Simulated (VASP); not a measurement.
# Ni5C2 in VASP: settings compared

The runs below take Ni5C2 through single point, with vdW-DF, vdW-DF2.

Program: VASP 6.6.1. These are calculated values, not measurements. Logs are shortened: lines on timing, memory, paths and dates and some standing lists are left out, and cuts for length are marked.

### Step 1. The cell of the first run

The cell holds a slab with vacuum, 7 atoms: a = 2.492 Å, b = 2.492 Å, c = 24.336 Å, α = 90.00°, β = 90.00°, γ = 120.00°.

### Step 2. Single point, vdW-DF, collinear spin, ferromagnetic start

INCAR

```
  AGGAC = 0.0
  ALGO = Normal
  EDIFF = 1E-6
  ENCUT = 520
  GGA = RE
  ISIF = 2
  ISMEAR = -1
  ISPIN = 2
  LASPH = T
  LCHARG = T
  LELF = T
  LMAXMIX = 4
  LORBIT = 11
  LREAL = F
  LUSE_VDW = T
  LVACPOTAV = T
  LVHAR = T
  LWAVE = F
  MAGMOM = 1 1 1 1 1 0 0
  NBANDS = 42
  NELM = 150
  PREC = Accurate
  SIGMA = 0.05
```

KPOINTS

```
k-points
0
Gamma
  12 12 1
```

POSCAR

```
Ni5C2
1.0
    2.4920000000      0.0000000000      0.0000000000
   -1.2460000000      2.1581353062      0.0000000000
    0.0000000000      0.0000000000     24.3360000000
Ni C
5 2
Direct
    0.0000000000      0.0000000000      0.2670940171
    0.3333333333      0.6666666667      0.3506738988
    0.6666666667      0.3333333333      0.4342537804
    0.0000000000      0.0000000000      0.5178336621
    0.3333333333      0.6666666667      0.6014135437
    0.3333333333      0.6666666667      0.7329059829
    0.6666666667      0.3333333333      0.7329059829
```

Potentials or basis: VASP PAW PBE potentials, release 64 (Ni, C).

Launch:

```sh
$ cat potpaw_PBE.64/Ni/POTCAR potpaw_PBE.64/C/POTCAR > POTCAR
$ mpirun -np 1 vasp_std > vasp.out
```

OUTCAR:

```text
EDIFF = 1E-6
   ENCUT = 520
   GGA = RE
   ISIF = 2
   ISMEAR = -1
   ISPIN = 2
   LASPH = T
   LORBIT = 11
   LREAL = F
   NELM = 150
   PREC = Accurate

 ion  position               nearest neighbor table
   1  0.000  0.000  0.267-   2 2.49   2 2.49   2 2.49
   2  0.333  0.667  0.351-   3 2.49   3 2.49   3 2.49   1 2.49   1 2.49   1 2.49
   3  0.667  0.333  0.434-   2 2.49   2 2.49   2 2.49   4 2.49   4 2.49   4 2.49
   4  0.000  0.000  0.518-   5 2.49   5 2.49   5 2.49   3 2.49   3 2.49   3 2.49
   5  0.333  0.667  0.601-   4 2.49   4 2.49   4 2.49
   6  0.333  0.667  0.733-   7 1.44   7 1.44   7 1.44
   7  0.667  0.333  0.733-   6 1.44   6 1.44   6 1.44

  LATTYP: Found a hexagonal cell.
 ALAT       =     2.4920000000
 C/A-ratio  =     9.7656500803

  Lattice vectors:

 A1 = (   2.4920000000,   0.0000000000,   0.0000000000)
 A2 = (  -1.2460000000,   2.1581353062,   0.0000000000)
 A3 = (   0.0000000000,   0.0000000000,  24.3360000000)

Analysis of symmetry for initial positions (statically):
=====================================================================
 Subroutine PRICEL returns:
 Original cell was already a primitive cell.

 Routine SETGRP: Setting up the symmetry group for a
 hexagonal supercell.

 Subroutine GETGRP returns: Found  6 space group operations
 (whereof  6 operations were pure point group operations)
 out of a pool of 24 trial point group operations.

The static configuration has the point symmetry C_3v.

Analysis of symmetry for dynamics (positions and initial velocities):
=====================================================================
 Subroutine PRICEL returns:
 Original cell was already a primitive cell.

 Routine SETGRP: Setting up the symmetry group for a
 hexagonal supercell.

 Subroutine GETGRP returns: Found  6 space group operations
 (whereof  6 operations were pure point group operations)
 out of a pool of 24 trial point group operations.

The dynamic configuration has the point symmetry C_3v.

Analysis of structural, dynamic, and magnetic symmetry:
=====================================================================
 Subroutine PRICEL returns:
 Original cell was already a primitive cell.

 Routine SETGRP: Setting up the symmetry group for a
 hexagonal supercell.

 Subroutine GETGRP returns: Found  6 space group operations
 (whereof  6 operations were pure point group operations)
 out of a pool of 24 trial point group operations.

The overall configuration has the point symmetry C_3v.

 Subroutine INISYM returns: Found  6 space group operations
 (whereof  6 operations are pure point group operations),
 and found     1 'primitive' translations

----------------------------------------------------------------------------------------

                                     Primitive cell

  volume of cell :     130.8808

  direct lattice vectors                    reciprocal lattice vectors
     2.492000000  0.000000000  0.000000000     0.401284109  0.231681488  0.000000000
    -1.246000000  2.158135306  0.000000000     0.000000000  0.463362977  0.000000000
     0.000000000  0.000000000 24.336000000     0.000000000  0.000000000  0.041091387

  length of vectors
     2.492000000  2.492000000 24.336000000     0.463362977  0.463362977  0.041091387

  position of ions in fractional coordinates (direct lattice)
     0.000000000  0.000000000  0.267094017
     0.333333333  0.666666667  0.350673899
     0.666666667  0.333333333  0.434253780
     0.000000000  0.000000000  0.517833662
     0.333333333  0.666666667  0.601413544
     0.333333333  0.666666667  0.732905983
     0.666666667  0.333333333  0.732905983

  ion indices of the primitive-cell ions
   primitive index   ion index
                 1           1
                 2           2
                 3           3
                 4           4
                 5           5
                 6           6
                 7           7
[... 33 lines left out ...]
  0.333333  0.000000  0.000000      6.000000
  0.416667  0.000000  0.000000      6.000000
[... 11 lines left out ...]
  0.333333  0.250000  0.000000     12.000000
  0.333333  0.333333  0.000000      2.000000
   k-points           NKPTS =     19   k-points in BZ     NKDIM =     19   number of bands    NBANDS=     42
   number of dos      NEDOS =    301   number of ions     NIONS =      7
   total plane-waves  NPLWV =  76800
   dimension x,y,z NGX =    20 NGY =   20 NGZ =  192
   dimension x,y,z NGXF=    40 NGYF=   40 NGZF=  384
   ions per type =               5   2
   NGX,Y,Z   is equivalent  to a cutoff of  13.34, 13.34, 13.12 a.u.
   NGXF,Y,Z  is equivalent  to a cutoff of  26.68, 26.68, 26.23 a.u.
 SYSTEM =  unknown system
   PREC   = accura    normal or accurate (medium, high low for compatibility)
   ISTART =      0    job   : 0-new  1-cont  2-samecut
   ICHARG =      2    charge: 1-file 2-atom 10-const
   ISPIN  =      2    spin polarized calculation?
   LNONCOLLINEAR =      F non collinear calculations
   LSORBIT =      F    spin-orbit coupling
   LASPH  =      T    aspherical Exc in radial PAW
   ENCUT  =  520.0 eV  38.22 Ry    6.18 a.u.   4.63  4.63 45.25*2*pi/ulx,y,z
   NELM   =    150;   NELMIN=  2; NELMDL= -5     # of ELM steps
   EDIFF  = 0.1E-05   stopping-criterion for ELM
   LREAL  =      F    real-space projection
   EDIFFG = 0.1E-04   stopping-criterion for IOM
   NSW    =      0    number of steps for IOM
   IBRION =     -1    ionic relax: 0-MD 1-quasi-New 2-CG
   NFREE  =      0    steps in history (QN), initial steepest desc. (CG)
   ISIF   =      2    stress and relaxation
   ISYM   =      2    0-nonsym 1-usesym 2-fastsym
   POTIM  = 0.5000    time-step for ionic-motion
   TEBEG  =    0.0;   TEEND  =   0.0 temperature during run
   PSTRESS=    0.0 pullay stress
   NELECT =      58.0000    total number of electrons
   NUPDOWN=      -1.0000    fix difference up-down
   EMIN   =  10.00;   EMAX   =-10.00  energy-range for DOS
   EFERMI =   0.00;   METHOD = LEGACY
   ISMEAR =    -1;   SIGMA  =   0.05  broadening in eV -4-tet -1-fermi 0-gaus
   EFERMI_NEDOS =   21; number of points for ismear=-14 and -15
   IALGO  =     38    algorithm
   IMIX   =      4    mixing-type and parameters
     AMIX     =   0.40;   BMIX     =  1.00
     AMIX_MAG =   1.60;   BMIX_MAG =  1.00
  volume/ion in A,a.u.               =      18.70       126.18
  Fermi-wavevector in a.u.,A,eV,Ry     =   1.248127  2.358618 21.195450  1.557822
  Thomas-Fermi vector in A             =   2.382228
   LORBIT       =     11    0 simple, 1 ext, 2 COOP (PROOUT), +10 PAW based schemes
   GGA     = RE    functional components
   LHFCALC =     F    Hartree Fock is set to
   AEXX    =    0.0000 exact exchange contribution
   IVDW_NL    =     1    kernel type
   BPARAM     = 6.3000
   IVDW    =     0    specifies the selected vdW correction
   LEPSILON=     F    determine dielectric tensor
   LRPA    =     F    only Hartree local field effects (RPA)
 spin polarized calculation
  energy-cutoff  :      520.00
  volume of cell :      130.88
 maximum number of plane-waves:      3561
 NGX is ok and might be reduce to    20
   NGX =  9   NGY =  9   NGZ = 91

 number of electron      58.0000008 magnetization       3.2996570

 Free energy of the ion-electron system (eV)
  ---------------------------------------------------
  ext. energy  EPLUGINS =         0.00000000
  ---------------------------------------------------
  free energy    TOTEN  =       -23.48907513 eV

  energy without entropy =      -23.41307276  energy(sigma->0) =      -23.45107395

 E-fermi :   2.4306     XC(G=0):  -7.7848

 val. band max:        2.4281450494   @ k =   0.2500  -0.0000   0.0000
 cond. band min:       2.4431180077   @ k =   0.4167   0.1667   0.0000
 fundamental gap:      0.0149729583
 Fermi energy:         2.4306101945

 spin component 1

 k-point     1 :       0.0000    0.0000    0.0000
  band No.  band energies     occupation
      1     -16.8880      1.00000
      2      -6.0831      1.00000
      3      -5.3219      1.00000
      4      -4.9725      1.00000
      5      -3.7752      1.00000
      6      -2.6467      1.00000
[... 825 lines left out ...]
     40      10.5593      0.00000
     41      11.6983      0.00000
 Fermi energy:         2.4306101945

 spin component 2

 k-point     1 :       0.0000    0.0000    0.0000
  band No.  band energies     occupation
      1     -16.8844      1.00000
      2      -6.1330      1.00000
      3      -5.3433      1.00000
      4      -4.9939      1.00000
      5      -3.7794      1.00000
      6      -2.4904      1.00000
[... 825 lines left out ...]
     40      10.7256      0.00000
     41      11.8814      0.00000
 [bands above 41 left out]

------------------------ aborting loop because EDIFF is reached ----------------------------------------

  FORCE on cell =-STRESS in cart. coord.  units (eV):
  Direction    XX          YY          ZZ          XY          YZ          ZX
  --------------------------------------------------------------------------------------
  -------------------------------------------------------------------------------------
  Total        0.4246258      0.4246258      1.7838653      0.0000000      0.0000000      0.0000000
  in kB        5.1980577      5.1980577     21.8371893      0.0000000      0.0000000      0.0000000
  external PRESSURE =      10.7444349 kB  Pullay stress =       0.0000000 kB

 VOLUME and BASIS-vectors are now :
 -----------------------------------------------------------------------------
  energy-cutoff  :      520.00
  volume of cell :      130.88
      direct lattice vectors                 reciprocal lattice vectors
     2.492000000  0.000000000  0.000000000     0.401284109  0.231681488  0.000000000
    -1.246000000  2.158135306  0.000000000     0.000000000  0.463362977  0.000000000
     0.000000000  0.000000000 24.336000000     0.000000000  0.000000000  0.041091387

 POSITION                                       TOTAL-FORCE (eV/Angst)
 -----------------------------------------------------------------------------------
      0.00000      0.00000      6.50000         0.000000     -0.000000     -0.133932
     -0.00000      1.43876      8.53400         0.000000     -0.000000     -0.106098
      1.24600      0.71938     10.56800        -0.000000     -0.000000      0.006796
      0.00000      0.00000     12.60200         0.000000      0.000000      0.095562
     -0.00000      1.43876     14.63600         0.000000      0.000000      0.043017
     -0.00000      1.43876     17.83600        -0.000000     -0.000000      0.022432
      1.24600      0.71938     17.83600         0.000000     -0.000000      0.072224
 -----------------------------------------------------------------------------------
    total drift:                                0.000001     -0.000000     -0.001503

  FREE ENERGIE OF THE ION-ELECTRON SYSTEM (eV)
  ---------------------------------------------------
  free  energy   TOTEN  =       -23.4890751327 eV

  energy  without entropy=      -23.4130727626  energy(sigma->0) =      -23.45107395

Total vdW correction in eV:     10.7083514

 total charge

# of ion       s       p       d       tot
------------------------------------------
    1        0.486   0.366   8.333   9.186
    2        0.490   0.478   8.346   9.315
    3        0.497   0.482   8.343   9.322
    4        0.490   0.478   8.346   9.314
    5        0.488   0.369   8.343   9.200
    6        0.860   1.763   0.000   2.623
    7        0.860   1.761   0.000   2.621
--------------------------------------------------
tot          4.172   5.697  41.711  51.580

 magnetization (x)

# of ion       s       p       d       tot
------------------------------------------
    1       -0.004  -0.022   0.696   0.670
    2       -0.008  -0.026   0.715   0.682
    3       -0.006  -0.024   0.690   0.660
    4       -0.008  -0.025   0.716   0.683
    5       -0.004  -0.022   0.686   0.660
    6       -0.000  -0.002   0.000  -0.002
    7        0.000   0.005   0.000   0.005
--------------------------------------------------
tot         -0.029  -0.116   3.503   3.357
```

It took 11 min on 1 thread of Intel Xeon 6975P-C (Granite Rapids), shared host; peak memory 0.8 GiB.

What came out:

```
Free energy                                           : -23.4891 eV
Largest force                                         : 0.134 eV/Å
Net moment                                            : 3.30 μB per cell
Site moments                                          : Ni +0.67, +0.68, +0.66 (each value once); C -0.00, +0.01 μB
Valence electrons inside the program's atomic spheres : Ni 9.19, 9.31, 9.32, 9.20 (each value once); C 2.62
```

Forces in eV/Å, atoms in the order of the input:
```
Ni   0.000  0.000 -0.134
Ni   0.000  0.000 -0.106
Ni   0.000  0.000  0.007
Ni   0.000  0.000  0.096
Ni   0.000  0.000  0.043
C    0.000  0.000  0.022
C    0.000  0.000  0.072
```

Levels at points of the mesh, in eV from the Fermi level:
Spin up:
| k point | band 28 | band 29 | band 30 | band 31 | band 32 | band 33 |
| --- | --- | --- | --- | --- | --- | --- |
| (0.00, 0.00, 0.00) | -0.99 | -0.99 | -0.70 | -0.70 | -0.61 | -0.61 |
| (0.50, 0.00, 0.00) | -0.39 | -0.38 | 0.57 | 1.40 | 1.82 | 2.38 |
Spin down:
| k point | band 24 | band 25 | band 26 | band 27 | band 28 | band 29 |
| --- | --- | --- | --- | --- | --- | --- |
| (0.00, 0.00, 0.00) | -0.70 | -0.70 | -0.59 | -0.59 | -0.35 | -0.35 |
| (0.50, 0.00, 0.00) | 0.16 | 0.21 | 0.25 | 0.31 | 0.43 | 0.44 |

Caveat: the PAW data sets were made with another functional, which shifts forces and pressure a little.

### Step 3. Single point, vdW-DF2, collinear spin, ferromagnetic start

Changes to INCAR since step 2:

```diff
@@ -4,3 +4,3 @@
   ENCUT = 520
-  GGA = RE
+  GGA = ML
   ISIF = 2
@@ -23 +23,2 @@
   SIGMA = 0.05
+  ZAB_VDW = -1.8867
```

KPOINTS is that of step 2.

POSCAR is that of step 2.

Potentials or basis: VASP PAW PBE potentials, release 64 (Ni, C).

Launch:

```sh
$ cat potpaw_PBE.64/Ni/POTCAR potpaw_PBE.64/C/POTCAR > POTCAR
$ mpirun -np 1 vasp_std > vasp.out
```

Run time: 11 min. Hardware: 1 thread of Intel Xeon 6975P-C (Granite Rapids), shared host; peak memory 0.79 GiB.

Results (log left out):

```yaml
Free_energy: -24.7121 eV
Largest_force: 0.333 eV/Å
Net_moment: 3.16 μB per cell
Site_moments: Ni +0.64, +0.65, +0.63 (each value once); C -0.00, +0.01 μB
Valence_electrons_inside_the_program's_atomic_spheres: Ni 9.21, 9.34, 9.35, 9.22 (each value once); C 2.63
```

Forces on the atoms (eV/Å):
```
Ni   0.000  0.000 -0.333
Ni   0.000  0.000 -0.096
Ni   0.000  0.000  0.007
Ni   0.000  0.000  0.084
Ni   0.000  0.000  0.206
C    0.000  0.000  0.032
C    0.000  0.000  0.100
```

Levels at points of the mesh, in eV from the Fermi level:
Spin up:
| k point | band 27 | band 28 | band 29 | band 30 | band 31 | band 32 | band 33 | band 34 |
| --- | --- | --- | --- | --- | --- | --- | --- | --- |
| (0.00, 0.00, 0.00) | -1.17 | -0.93 | -0.93 | -0.64 | -0.64 | -0.54 | -0.54 | -0.27 |
| (0.50, 0.00, 0.00) | -0.47 | -0.32 | -0.31 | 0.67 | 1.45 | 1.89 | 2.46 | 2.78 |
Spin down:
| k point | band 22 | band 23 | band 24 | band 25 | band 26 | band 27 | band 28 | band 29 | band 30 | band 31 |
| --- | --- | --- | --- | --- | --- | --- | --- | --- | --- | --- |
| (0.00, 0.00, 0.00) | -1.33 | -1.33 | -0.73 | -0.73 | -0.61 | -0.61 | -0.37 | -0.37 | -0.11 | -0.04 |
| (0.50, 0.00, 0.00) | -0.24 | -0.04 | 0.14 | 0.20 | 0.24 | 0.31 | 0.42 | 0.44 | 0.77 | 1.55 |

Caveat: the PAW data sets were made with another functional, which shifts forces and pressure a little.
